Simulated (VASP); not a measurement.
# Ge (P6_3/mmc) in VASP: further runs, part 2 of 2

VASP 6.6.1. Earlier steps stand in the parts before.

### Step 3. Single point, r2SCAN

This run uses another cell than the first one, of 18.58 Å³/atom.

POSCAR reads:

```
Ge
1.0
    3.0043359457      0.0000000000      0.0000000000
   -1.5021679729      2.6018312505      0.0000000000
    0.0000000000      0.0000000000      4.7543790425
Ge
2
Direct
    0.3333333333      0.6666666667      0.2500000000
    0.6666666667      0.3333333333      0.7500000000
```

INCAR.step1 reads:

```
SYSTEM = Ge
  PREC = Accurate
  ENCUT = 520
  ISMEAR = 0
  SIGMA = 0.1
  LREAL = .FALSE.
  LASPH = .TRUE.
  NELM = 100
  NBANDS = 21
  GGA = PE
  ALGO = Normal
  EDIFF = 1E-4
  LWAVE = .TRUE.
  LCHARG = .FALSE.
```

INCAR.step2 reads:

```
SYSTEM = Ge
  PREC = Accurate
  ENCUT = 520
  EDIFF = 1E-6
  ISMEAR = 0
  SIGMA = 0.1
  LREAL = .FALSE.
  LASPH = .TRUE.
  NELM = 100
  ALGO = Normal
  ISIF = 2
  LWAVE = .FALSE.
  LCHARG = .FALSE.
  METAGGA = R2SCAN
  LMIXTAU = .TRUE.
  NBANDS = 21
  ISTART = 1
```

KPOINTS reads:

```
regular mesh
0
G
  12 12 6
  0 0 0
```

Potentials or basis: VASP PAW PBE potentials, release 64 (Ge_d).

Launch:

```sh
$ cat potpaw_PBE.64/Ge_d/POTCAR > POTCAR
$ cp INCAR.step1 INCAR
$ mpirun -np 1 vasp_std > vasp.out
$ cp INCAR.step2 INCAR
$ mpirun -np 1 vasp_std > vasp.out
```

OUTCAR:

```text
SYSTEM = Ge
   PREC = Accurate
   ENCUT = 520
   EDIFF = 1E-6
   ISMEAR = 0
   LREAL = .FALSE.
   LASPH = .TRUE.
   NELM = 100
   ISIF = 2
   METAGGA = R2SCAN
   ISTART = 1

 ion  position               nearest neighbor table
   1  0.333  0.667  0.250-
   2  0.667  0.333  0.750-

  LATTYP: Found a hexagonal cell.
 ALAT       =     3.0043359457
 C/A-ratio  =     1.5825057944

  Lattice vectors:

 A1 = (   3.0043359457,   0.0000000000,   0.0000000000)
 A2 = (  -1.5021679729,   2.6018312505,   0.0000000000)
 A3 = (   0.0000000000,   0.0000000000,   4.7543790425)

Analysis of symmetry for initial positions (statically):
=====================================================================
 Subroutine PRICEL returns:
 Original cell was already a primitive cell.

 Routine SETGRP: Setting up the symmetry group for a
 hexagonal supercell.

 Subroutine GETGRP returns: Found 24 space group operations
 (whereof 12 operations were pure point group operations)
 out of a pool of 24 trial point group operations.

The static configuration has the point symmetry D_3d.
[... 160 lines left out ...]
  free energy    TOTEN  =       -26.60986612 eV

  energy without entropy =      -26.60627415  energy(sigma->0) =      -26.60807014

 E-fermi :   6.6594     XC(G=0): -12.5628

 val. band max:        6.6214978320   @ k =   0.3333   0.2500   0.3333
 cond. band min:       6.7232104990   @ k =   0.4167  -0.0000   0.1667
 fundamental gap:      0.1017126670
 Fermi energy:         6.6593950655

 k-point     1 :       0.0000    0.0000    0.0000
  band No.  band energies     occupation
      1     -18.6590      2.00000
      2     -18.6520      2.00000
      3     -18.6520      2.00000
      4     -18.6453      2.00000
      5     -18.6429      2.00000
      6     -18.6429      2.00000
[... 565 lines left out ...]
     20      18.1042      0.00000
     21      20.1319      0.00000

 [... further k-points ...]

------------------------ aborting loop because EDIFF is reached ----------------------------------------

  FORCE on cell =-STRESS in cart. coord.  units (eV):
  Direction    XX          YY          ZZ          XY          YZ          ZX
  --------------------------------------------------------------------------------------
  -------------------------------------------------------------------------------------
  Total        0.0469822      0.0469822      0.0821159     -0.0000000      0.0000000     -0.0000000
  in kB        2.0254552      2.0254552      3.5401087     -0.0000000      0.0000000     -0.0000000
  external PRESSURE =       2.5303397 kB  Pullay stress =       0.0000000 kB

 VOLUME and BASIS-vectors are now :
 -----------------------------------------------------------------------------
  energy-cutoff  :      520.00
  volume of cell :       37.16
      direct lattice vectors                 reciprocal lattice vectors
     3.004335946  0.000000000  0.000000000     0.332852257  0.192172340  0.000000000
    -1.502167973  2.601831251  0.000000000     0.000000000  0.384344680  0.000000000
     0.000000000  0.000000000  4.754379043     0.000000000  0.000000000  0.210332410

 POSITION                                       TOTAL-FORCE (eV/Angst)
 -----------------------------------------------------------------------------------
     -0.00000      1.73455      1.18859         0.000000     -0.000000      0.000000
      1.50217      0.86728      3.56578        -0.000000      0.000000      0.000000
 -----------------------------------------------------------------------------------
    total drift:                               -0.000000      0.000000      0.000000

  FREE ENERGIE OF THE ION-ELECTRON SYSTEM (eV)
  ---------------------------------------------------
  free  energy   TOTEN  =       -26.6098661224 eV

  energy  without entropy=      -26.6062741510  energy(sigma->0) =      -26.60807014
```

OUTCAR.step1:

```text
SYSTEM = Ge
   PREC = Accurate
   ENCUT = 520
   ISMEAR = 0
   LREAL = .FALSE.
   LASPH = .TRUE.
[... 801 lines left out ...]
     -0.00000      1.73455      1.18859         0.000000     -0.000000      0.000000
      1.50217      0.86728      3.56578        -0.000000      0.000000      0.000000
 -----------------------------------------------------------------------------------
    total drift:                               -0.000000      0.000000      0.000000

  FREE ENERGIE OF THE ION-ELECTRON SYSTEM (eV)
  ---------------------------------------------------
  free  energy   TOTEN  =        -8.3725038724 eV

  energy  without entropy=       -8.3677519842  energy(sigma->0) =       -8.37012793
```

Run time: 56 s. Hardware: 1 thread of Intel Xeon 6975P-C (Granite Rapids), shared host; peak memory 0.19 GiB.

Results:

```yaml
Free_energy: -26.6099 eV
Pressure: 0.3 GPa
Band_gap_on_the_k_mesh: zero (bands 14 and 15 overlap by 10.17 eV)
```

Stress tensor (GPa, compression positive):
```
0.20 0.00 0.00
0.00 0.20 0.00
0.00 0.00 0.35
```

Levels at points of the mesh, in eV from the Fermi level:
```csv
k point,band 10,band 11,band 12,band 13,band 14,band 15,band 16,band 17,band 18,band 19
"(0.00, 0.00, 0.00)",-25.21,-13.83,-7.67,-5.65,6.98,6.98,9.17,9.17,10.60,12.06
"(0.50, 0.00, 0.00)",-25.20,-8.72,-7.28,-2.24,-1.26,-0.90,1.67,2.65,6.96,7.61
"(0.00, 0.00, 0.50)",-25.24,-12.08,-12.08,2.07,2.07,8.17,8.17,8.17,8.17,13.43
"(0.50, 0.00, 0.50)",-25.21,-7.19,-7.19,-5.05,-5.05,4.38,4.38,5.36,5.36,9.31
```

Caveat: the PAW data sets were made with another functional, which shifts forces and pressure a little.

### Step 4. Relaxation of cell and atoms, r2SCAN

POSCAR reads:

```
Ge
1.0
    2.4159226910      0.0000000000      0.0000000000
   -1.2079613455      2.0922504240      0.0000000000
    0.0000000000      0.0000000000      3.8152106115
Ge
2
Direct
    0.3333333333      0.6666666667      0.2500000000
    0.6666666667      0.3333333333      0.7500000000
```

INCAR.step1 reads:

```
SYSTEM = Ge
PREC = Accurate ; ENCUT = 600
ISMEAR = 0 ; SIGMA = 0.1
LREAL = .False. ; LASPH = .True.
NELM = 60 ; GGA = PE
ALGO = Normal ; EDIFF = 1E-4
LWAVE = .True. ; LCHARG = .False.
```

INCAR.step2 reads:

```
SYSTEM = Ge
PREC = Accurate ; ENCUT = 600
EDIFF = 1E-7 ; ISMEAR = 0
SIGMA = 0.1 ; LREAL = .False.
LASPH = .True. ; NELM = 60
ALGO = Normal ; ISIF = 3
LWAVE = .False. ; LCHARG = .False.
METAGGA = R2SCAN ; LMIXTAU = .True.
IBRION = 2 ; NSW = 80
EDIFFG = -0.05 ; ISTART = 1
```

KPOINTS reads:

```
Automatic mesh
0
Gamma
  12 12 6
  0 0 0
```

Launch:

```sh
$ cat potpaw_PBE.64/Ge_d/POTCAR > POTCAR
$ cp INCAR.step1 INCAR
$ mpirun -np 1 vasp_std > vasp.out
$ cp INCAR.step2 INCAR
$ mpirun -np 1 vasp_std > vasp.out
```

Run time: 9.7 min. Hardware: 1 thread of Intel Xeon 6975P-C (Granite Rapids), shared host; peak memory 0.16 GiB.

The run converged. Its results:

```
Free energy                           : -26.5699 eV
Relaxed volume                        : 18.65 Å³/atom
Relaxed cell                          : a = 3.006 Å, b = 3.006 Å, c = 4.767 Å, α = 90.00°, β = 90.00°, γ = 120.00°
Space group after relaxing (to 0.1 Å) : P6_3/mmc (No. 194)
Energy gained by relaxing             : 3133.5 meV/atom
Ionic steps                           : 10
Pressure after relaxing               : -0.3 GPa
Band gap on the k mesh                : zero (bands 14 and 15 overlap by 10.17 eV)
```

Step by step:
```tsv
step	energy change (eV)	largest force (eV/Å)	pressure (GPa)	volume (Å³)
1	0.0000	0.0000	205.89	19.28
2	-2.1971	0.0000	-33.35	78.62
3	-6.1655	0.0000	-6.03	41.88
4	-6.2203	0.0000	-4.36	40.20
5	-6.2640	0.0000	0.96	36.68
6	-6.2653	0.0000	-0.10	37.24
7	-6.2660	0.0000	-0.17	37.26
8	-6.2668	0.0000	-0.33	37.30
9	-6.2669	0.0000	-0.30	37.29
10	-6.2669	0.0000	-0.31	37.29
```

Final structure:
```cif
data_structure
_symmetry_space_group_name_H-M 'P 1'
_symmetry_Int_Tables_number 1
_cell_length_a 3.0055
_cell_length_b 3.0055
_cell_length_c 4.7670
_cell_angle_alpha 90.000
_cell_angle_beta 90.000
_cell_angle_gamma 120.000
_cell_volume 37.29
loop_
_atom_site_label
_atom_site_type_symbol
_atom_site_fract_x
_atom_site_fract_y
_atom_site_fract_z
_atom_site_occupancy
Ge1 Ge 0.33333 0.66667 0.25000 1
Ge2 Ge 0.66667 0.33333 0.75000 1
```

Levels at points of the mesh, in eV from the Fermi level:
```tsv
k point	band 11	band 12	band 13	band 14	band 15	band 16	band 17	band 18
(0.00, 0.00, 0.00)	-13.80	-7.70	-5.64	6.99	6.99	9.16	9.16	10.52
(0.50, 0.00, 0.00)	-8.70	-7.27	-2.26	-1.29	-0.89	1.67	2.66	6.98
(0.00, 0.00, 0.50)	-12.06	-12.06	2.02	2.02	8.17	8.17	8.17	8.17
(0.50, 0.00, 0.50)	-7.18	-7.18	-5.03	-5.03	4.38	4.38	5.32	5.32
```

Caveat: the volume moved by over 15 % at a fixed basis, so the end points are rough; the PAW data sets were made with another functional, which shifts forces and pressure a little.

### Step 5. The runs side by side

```csv
task,cell,cutoff (eV),gap on the mesh (eV),pressure (GPa)
single point,"a = 2.416, b = 2.416, c = 3.815 Å, angles 90.0, 90.0, 120.0°, 2 atoms",520,none,205.8
single point,"a = 3.004, b = 3.004, c = 4.754 Å, angles 90.0, 90.0, 120.0°, 2 atoms",520,none,0.3
relaxation of cell and atoms,"relaxed from a = 2.416, b = 2.416, c = 3.815 Å, angles 90.0, 90.0, 120.0°, 2 atoms",600,none,-0.3
```

Alike in all rows: level r2SCAN; potentials or basis VASP PAW PBE potentials, release 64 (Ge_d); no spin polarisation; k mesh 12 × 12 × 6; smearing gaussian 0.1 eV.

Caveats: the PAW data sets were made with another functional, which shifts forces and pressure a little; the stress differs along the axes, from 198 to 221 GPa (at least some runs); the volume moved by over 15 % at a fixed basis, so the end points are rough (at least some runs).

Absolute energies hang on the potentials; compare differences alone.

The gap in the log of VASP goes by the Fermi energy; the results here count the filled bands.